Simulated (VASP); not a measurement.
# Al3GaAs4 (Cm) in VASP: notebook

The runs below take Al3GaAs4 through relaxation of cell and atoms, single point, with PBE.

All numbers are computed with VASP 6.6.1; they aren't measurements. Logs are shortened: lines on timing, memory, paths and dates and some standing lists are left out, and cuts for length are marked.

## 1. The cell of the first run

It takes space group Cm (No. 8, monoclinic). The conventional cell has a = 12.759 Å, b = 3.847 Å, c = 6.663 Å, α = 90.00°, β = 100.02°, γ = 90.00°. Within 3.1 Å of Al (site symmetry m) lie 4 As at 2.36 Å. Al (site symmetry m) has 4 As at 2.36 Å within 3.1 Å. Al (site symmetry m) has 4 As at 2.36 Å within 3.1 Å. Within 3.1 Å of Ga (site symmetry m) lie 4 As at 2.36 Å. Within 3.1 Å of As (site symmetry m) lie 1 Ga at 2.36 Å and 3 Al at 2.36 Å. As (site symmetry m) has 4 Al at 2.36 Å within 3.1 Å. Within 3.1 Å of As (site symmetry m) lie 3 Al at 2.36 Å and 1 Ga at 2.36 Å. Within 3.1 Å of As (site symmetry m) lie 2 Al at 2.36 Å and 2 Ga at 2.36 Å.

## 2. Relaxation of cell and atoms, PBE

INCAR reads:

```
PREC = Accurate
ENCUT = 500
EDIFF = 1E-7
ISMEAR = -1
SIGMA = 0.02
LREAL = F
LASPH = T
NELM = 120
ALGO = Normal
ISIF = 3
LWAVE = F
LCHARG = F
GGA = PE
IBRION = 2
NSW = 80
EDIFFG = -0.005
GGA_COMPAT = F
NELMIN = 4
```

KPOINTS reads:

```
Automatic mesh
0
Gamma
  6 6 4
```

POSCAR reads:

```
Al3GaAs4
1.0
    6.3792657566     -1.9234209957      0.0000000000
    6.3792657566      1.9234209957      0.0000000000
   -1.1598665012      0.0000000000      6.5611957462
Al Ga As
3 1 4
Direct
    0.0000000000      0.0000000000      0.0000000000
    0.5000000000      0.5000000000      0.5000000000
    0.2500000000      0.2500000000      0.7500000000
    0.7500000000      0.7500000000      0.2500000000
    0.5625000000      0.5625000000      0.1875000000
    0.0625000000      0.0625000000      0.6875000000
    0.8125000000      0.8125000000      0.9375000000
    0.3125000000      0.3125000000      0.4375000000
```

Potentials or basis: VASP PAW PBE potentials, release 64 (Al, Ga_d, As).

The run is started by

```bash
> cat potpaw_PBE.64/Al/POTCAR potpaw_PBE.64/Ga_d/POTCAR potpaw_PBE.64/As/POTCAR > POTCAR
> mpirun -np 1 vasp_std > vasp.out
```

OUTCAR:

```text
PREC = Accurate
   ENCUT = 500
   EDIFF = 1E-7
   ISMEAR = -1
   LREAL = F
   LASPH = T
   NELM = 120
   ISIF = 3
   GGA = PE
   IBRION = 2
   NSW = 80
   EDIFFG = -0.005
   NELMIN = 4

 ion  position               nearest neighbor table
   1  0.000  0.000  0.000-   7 2.36   5 2.36   5 2.36   6 2.36
   2  0.500  0.500  0.500-   8 2.36   6 2.36   6 2.36   5 2.36
   3  0.250  0.250  0.750-   6 2.36   7 2.36   7 2.36   8 2.36
   4  0.750  0.750  0.250-   5 2.36   8 2.36   8 2.36   7 2.36
   5  0.562  0.562  0.188-   4 2.36   1 2.36   1 2.36   2 2.36
   6  0.062  0.062  0.688-   3 2.36   2 2.36   2 2.36   1 2.36
   7  0.812  0.812  0.938-   1 2.36   3 2.36   3 2.36   4 2.36
   8  0.312  0.312  0.438-   2 2.36   4 2.36   4 2.36   3 2.36

  LATTYP: Found a base centered monoclinic cell.
 ALAT       =    12.7585315132
 B/A-ratio  =     0.3015113446
 C/A-ratio  =     0.5222329679
 COS(beta)  =    -0.1740776560

  Lattice vectors:

 A1 = (   6.3792657566,  -1.9234209957,   0.0000000000)
 A2 = (   6.3792657566,   1.9234209957,   0.0000000000)
 A3 = (  -1.1598665012,   0.0000000000,   6.5611957462)

Analysis of symmetry for initial positions (statically):
=====================================================================
 Subroutine PRICEL returns:
 Original cell was already a primitive cell.

 Routine SETGRP: Setting up the symmetry group for a
 base centered monoclinic supercell.

 Subroutine GETGRP returns: Found  2 space group operations
 (whereof  2 operations were pure point group operations)
 out of a pool of  4 trial point group operations.

The static configuration has the point symmetry C_1h.

Analysis of symmetry for dynamics (positions and initial velocities):
=====================================================================
 Subroutine PRICEL returns:
 Original cell was already a primitive cell.

 Routine SETGRP: Setting up the symmetry group for a
 base centered monoclinic supercell.

 Subroutine GETGRP returns: Found  2 space group operations
 (whereof  2 operations were pure point group operations)
 out of a pool of  4 trial point group operations.

The dynamic configuration has the point symmetry C_1h.

 Subroutine INISYM returns: Found  2 space group operations
 (whereof  2 operations are pure point group operations),
 and found     1 'primitive' translations

----------------------------------------------------------------------------------------

                                     Primitive cell

  volume of cell :     161.0119

  direct lattice vectors                    reciprocal lattice vectors
     6.379265757 -1.923420996  0.000000000     0.078378926 -0.259953490  0.013855568
     6.379265757  1.923420996  0.000000000     0.078378926  0.259953490  0.013855568
    -1.159866501  0.000000000  6.561195746     0.000000000  0.000000000  0.152411243

  length of vectors
     6.662925778  6.662925778  6.662925778     0.271865867  0.271865867  0.152411243

  position of ions in fractional coordinates (direct lattice)
     0.000000000  0.000000000  0.000000000
     0.500000000  0.500000000  0.500000000
     0.250000000  0.250000000  0.750000000
     0.750000000  0.750000000  0.250000000
     0.562500000  0.562500000  0.187500000
     0.062500000  0.062500000  0.687500000
     0.812500000  0.812500000  0.937500000
     0.312500000  0.312500000  0.437500000

  ion indices of the primitive-cell ions
   primitive index   ion index
                 1           1
                 2           2
                 3           3
                 4           4
                 5           5
                 6           6
                 7           7
                 8           8

----------------------------------------------------------------------------------------

 KPOINTS: Automatic mesh

Automatic generation of k-mesh.
 Grid dimensions read from file:
 generate k-points for:    6    6    4

 Generating k-lattice:

  Cartesian coordinates                     Fractional coordinates (reciprocal lattice)
     0.013063154 -0.043325582  0.002309261     0.166666667  0.000000000 -0.000000000
     0.013063154  0.043325582  0.002309261     0.000000000  0.166666667 -0.000000000
     0.000000000  0.000000000  0.038102811     0.000000000  0.000000000  0.250000000

  Length of vectors
     0.045310978  0.045310978  0.038102811

  Shift w.r.t. Gamma in fractional coordinates (k-lattice)
     0.000000000  0.000000000  0.000000000

 Subroutine IBZKPT returns following result:
 ===========================================

 Found     47 irreducible k-points:

 Following reciprocal coordinates:
            Coordinates               Weight
  0.000000  0.000000  0.000000      1.000000
  0.166667  0.000000 -0.000000      4.000000
  0.333333  0.000000  0.000000      4.000000
  0.500000  0.000000  0.000000      2.000000
  0.166667  0.166667 -0.000000      2.000000
  0.333333  0.166667  0.000000      4.000000
[... 16 lines left out ...]
 -0.333333  0.166667  0.250000      4.000000
 -0.166667  0.166667  0.250000      4.000000
 [... further k-points ...]
   k-points           NKPTS =     47   k-points in BZ     NKDIM =     47   number of bands    NBANDS=     26
   number of dos      NEDOS =    301   number of ions     NIONS =      8
   total plane-waves  NPLWV = 125000
   dimension x,y,z NGX =    50 NGY =   50 NGZ =   50
   dimension x,y,z NGXF=   100 NGYF=  100 NGZF=  100
   ions per type =               3   1   4
   NGX,Y,Z   is equivalent  to a cutoff of  12.48, 12.48, 12.48 a.u.
   NGXF,Y,Z  is equivalent  to a cutoff of  24.95, 24.95, 24.95 a.u.
 SYSTEM =  unknown system
   PREC   = accura    normal or accurate (medium, high low for compatibility)
   ISTART =      0    job   : 0-new  1-cont  2-samecut
   ICHARG =      2    charge: 1-file 2-atom 10-const
   ISPIN  =      1    spin polarized calculation?
   LNONCOLLINEAR =      F non collinear calculations
   LSORBIT =      F    spin-orbit coupling
   LASPH  =      T    aspherical Exc in radial PAW
   ENCUT  =  500.0 eV  36.75 Ry    6.06 a.u.  12.15 12.15 12.15*2*pi/ulx,y,z
   NELM   =    120;   NELMIN=  4; NELMDL= -5     # of ELM steps
   EDIFF  = 0.1E-06   stopping-criterion for ELM
   LREAL  =      F    real-space projection
   EDIFFG = -.5E-02   stopping-criterion for IOM
   NSW    =     80    number of steps for IOM
   IBRION =      2    ionic relax: 0-MD 1-quasi-New 2-CG
   NFREE  =      1    steps in history (QN), initial steepest desc. (CG)
   ISIF   =      3    stress and relaxation
   ISYM   =      2    0-nonsym 1-usesym 2-fastsym
   POTIM  = 0.5000    time-step for ionic-motion
   TEBEG  =    0.0;   TEEND  =   0.0 temperature during run
   PSTRESS=    0.0 pullay stress
   NELECT =      42.0000    total number of electrons
   NUPDOWN=      -1.0000    fix difference up-down
   EMIN   =  10.00;   EMAX   =-10.00  energy-range for DOS
   EFERMI =   0.00;   METHOD = LEGACY
   ISMEAR =    -1;   SIGMA  =   0.02  broadening in eV -4-tet -1-fermi 0-gaus
   EFERMI_NEDOS =   21; number of points for ismear=-14 and -15
   IALGO  =     38    algorithm
   IMIX   =      4    mixing-type and parameters
     AMIX     =   0.40;   BMIX     =  1.00
     AMIX_MAG =   1.60;   BMIX_MAG =  1.00
  volume/ion in A,a.u.               =      20.13       135.82
  Fermi-wavevector in a.u.,A,eV,Ry     =   1.046017  1.976685 14.886825  1.094151
  Thomas-Fermi vector in A             =   2.180837
   LORBIT       =      0    0 simple, 1 ext, 2 COOP (PROOUT), +10 PAW based schemes
   GGA     = PE    functional components
   LHFCALC =     F    Hartree Fock is set to
   AEXX    =    0.0000 exact exchange contribution
   IVDW    =     0    specifies the selected vdW correction
   LEPSILON=     F    determine dielectric tensor
   LRPA    =     F    only Hartree local field effects (RPA)
 conjugate gradient relaxation of ions
 non-spin polarized calculation
  energy-cutoff  :      500.00
  volume of cell :      161.01
 maximum number of plane-waves:      4115
 NGX is ok and might be reduce to    50
   NGX = 25   NGY = 25   NGZ = 25

--------------------------------------- Ionic step        1  -------------------------------------------

 number of electron      41.9999994 magnetization

 Free energy of the ion-electron system (eV)
  ---------------------------------------------------
  ext. energy  EPLUGINS =         0.00000000
  ---------------------------------------------------
  free energy    TOTEN  =       -35.29328888 eV

  energy without entropy =      -35.29328888  energy(sigma->0) =      -35.29328888

 E-fermi :   5.4226     XC(G=0):  -9.6655

 val. band max:        4.9989286926   @ k =   0.0000   0.0000   0.0000
 cond. band min:       6.1941514449   @ k =   0.5000   0.0000   0.5000
 fundamental gap:      1.1952227523
 Fermi energy:         5.4226499661

 k-point     1 :       0.0000    0.0000    0.0000
  band No.  band energies     occupation
      1      -9.7571      2.00000
      2      -9.7233      2.00000
      3      -9.6698      2.00000
      4      -9.6083      2.00000
      5      -9.5924      2.00000
      6      -7.8627      2.00000
[... 806 lines left out ...]
  FREE ENERGIE OF THE ION-ELECTRON SYSTEM (eV)
  ---------------------------------------------------
  free  energy   TOTEN  =       -36.4108162468 eV

  energy  without entropy=      -36.4108162468  energy(sigma->0) =      -36.41081625

[... ionic steps 4 to 7 ...]

--------------------------------------- Ionic step        8  -------------------------------------------

 number of electron      41.9999991 magnetization

------------------------ aborting loop because EDIFF is reached ----------------------------------------

  FORCE on cell =-STRESS in cart. coord.  units (eV):
  Direction    XX          YY          ZZ          XY          YZ          ZX
  --------------------------------------------------------------------------------------
  -------------------------------------------------------------------------------------
  Total       -0.0046686      0.0020915     -0.0100889      0.0000000      0.0000000     -0.0032653
  in kB       -0.0396184      0.0177485     -0.0856148      0.0000000      0.0000000     -0.0277098
  external PRESSURE =      -0.0358283 kB  Pullay stress =       0.0000000 kB
[... 69 lines left out ...]
  energy  without entropy=      -36.4115020696  energy(sigma->0) =      -36.41150207

--------------------------------------- Ionic step       10  -------------------------------------------

 number of electron      41.9999991 magnetization

 Free energy of the ion-electron system (eV)
  ---------------------------------------------------
  ext. energy  EPLUGINS =         0.00000000
  ---------------------------------------------------
  free energy    TOTEN  =       -36.41150815 eV

  energy without entropy =      -36.41150815  energy(sigma->0) =      -36.41150815

 E-fermi :   3.9717     XC(G=0):  -9.0135

 val. band max:        3.5505103976   @ k =   0.0000   0.0000   0.0000
 cond. band min:       4.7466094869   @ k =   0.0000   0.0000   0.0000
 fundamental gap:      1.1960990894
 Fermi energy:         3.9716945117

 k-point     1 :       0.0000    0.0000    0.0000
  band No.  band energies     occupation
      1     -10.9275      2.00000
      2     -10.9084      2.00000
      3     -10.8806      2.00000
      4     -10.8408      2.00000
      5     -10.8322      2.00000
      6      -8.2959      2.00000
[... 722 lines left out ...]
  FREE ENERGIE OF THE ION-ELECTRON SYSTEM (eV)
  ---------------------------------------------------
  free  energy   TOTEN  =       -36.4115081545 eV

  energy  without entropy=      -36.4115081544  energy(sigma->0) =      -36.41150815

 reached required accuracy - stopping structural energy minimisation
```

Wall time 41 min (1 thread of Intel Xeon 8259CL, shared host); peak memory 0.49 GiB.

Results:

* Free energy: -36.4115 eV
* Relaxed volume: 23.60 Å³/atom
* Relaxed cell: a = 7.025 Å, b = 7.025 Å, c = 7.022 Å, α = 99.64°, β = 99.64°, γ = 33.59°
* Space group after relaxing (to 0.1 Å): Cm (No. 8)
* Energy gained by relaxing: 139.8 meV/atom
* Ionic steps: 10
* Pressure after relaxing: 0.0 GPa
* Largest force after relaxing: 0.005 eV/Å
* Band gap on the k mesh: 1.20 eV

Forces in eV/Å, atoms in the order of the input:
```
Al  -0.001  0.000  0.001
Al   0.000  0.000 -0.002
Al   0.000  0.000  0.001
Ga   0.001  0.000  0.000
As   0.000  0.000 -0.001
As  -0.001  0.000  0.000
As  -0.002  0.000 -0.003
As   0.003  0.000  0.004
```

The path:
| step | energy change (eV) | largest force (eV/Å) | pressure (GPa) | volume (Å³) |
| --- | --- | --- | --- | --- |
| 1 | 0.0000 | 0.0904 | 14.84 | 161.01 |
| 2 | -0.7637 | 0.0722 | -5.25 | 208.49 |
| 3 | -1.1175 | 0.0643 | -0.01 | 188.80 |
| 4 | -1.1172 | 0.0643 | 0.20 | 188.22 |
| 5 | -1.1176 | 0.0342 | 0.20 | 188.22 |
| 6 | -1.1179 | 0.0176 | 0.20 | 188.24 |
| 7 | -1.1182 | 0.0093 | 0.00 | 188.79 |
| 8 | -1.1182 | 0.0091 | 0.00 | 188.80 |
| 9 | -1.1182 | 0.0056 | 0.00 | 188.80 |
| 10 | -1.1182 | 0.0046 | 0.00 | 188.79 |

Final structure:
```xyz
8
Lattice="6.7257 -2.0301 -0.0027 6.7257 2.0301 -0.0027 -1.2256 0.0000 6.9139" Properties=species:S:1:pos:R:3 pbc="T T T"
Al   -1.2239    0.0000    6.9137
Al    6.1165    0.0000    3.4557
Al    2.4401    0.0000    5.1860
Ga    9.7817    0.0000    1.7236
As    7.3282    0.0000    1.2912
As   -0.0031    0.0000    4.7525
As    9.7842    0.0000    6.4697
As    3.6718    0.0000    3.0313
```

Caveat: the volume moved by over 15 % at a fixed basis, so the end points are rough.

[end of part 1 of 2]
